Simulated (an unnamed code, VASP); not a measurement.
## One calculation of MgO2, two programs

```xyz
3
Lattice="1.5838 0.9144 3.4574 -1.5838 0.9144 3.4574 0.0000 -1.8288 3.4574" Properties=species:S:1:pos:R:3 pbc="T T T"
Mg    0.0000    0.0000    0.0000
O     0.0000    0.0000    4.4511
O     0.0000    0.0000    5.9210
```

Alike in both runs: functional PBEsol; k mesh 12 × 12 × 12; occupations gaussian, width 0.02 eV; no spin polarisation.

The unnamed code relaxed the structure, and its values are those at the end. VASP's run is a single point on that final structure, the one shown.

```csv
,VASP,unnamed code
version,VASP 6.6.1,unnamed code
potentials or method,"VASP PAW PBE potentials, release 64 (Mg, O)","scalar-relativistic, plane waves, PAW"
plane-wave cutoff (eV),520,420
valence electrons in the cell,14,22
```

VASP gave:

| Property | Result |
| --- | --- |
| gap on the k mesh at the Fermi level (eV) | 2.45 |
| least direct gap on the mesh (eV) | 2.45 |
| pressure (GPa) | -0.1 |
| rms of the force components (eV/Å) | 0.097 |

Problem. Estimate the unnamed code's values.

Solution. gap on the k mesh at the Fermi level (eV): 2.48; least direct gap on the mesh (eV): 2.48; pressure (GPa): 0.0; rms of the force components (eV/Å): 0.000.

VASP's potentials were made for PBE, not for PBEsol. With one functional, cell and mesh, what is left measures potentials, basis and numerics. VASP's potentials hold 14 valence electrons a cell and the unnamed code's 22, so a difference there can come from the potentials and not from the codes.

How long it took:

|  | unnamed code | VASP |
| --- | --- | --- |
| wall time | 36 s | not given |
| run on | 1 thread | 1 core |
| processor | Arm Neoverse V2 | Intel Xeon Platinum 8259CL (Skylake/Cascade Lake) |
| launch command | `dft run input.yaml --threads 1 --pin off --max-ram 2560MiB --backend cpu --events-out ev --progress --plain --runs-dir out` | `mpirun -np 1 vasp_std > vasp.out` |

Each time is that of a single run on a host shared with other jobs, which can slow it. The unnamed code's time covers its whole relaxation, of 8 steps. The unnamed code was a development build. These times show the scale of the cost.
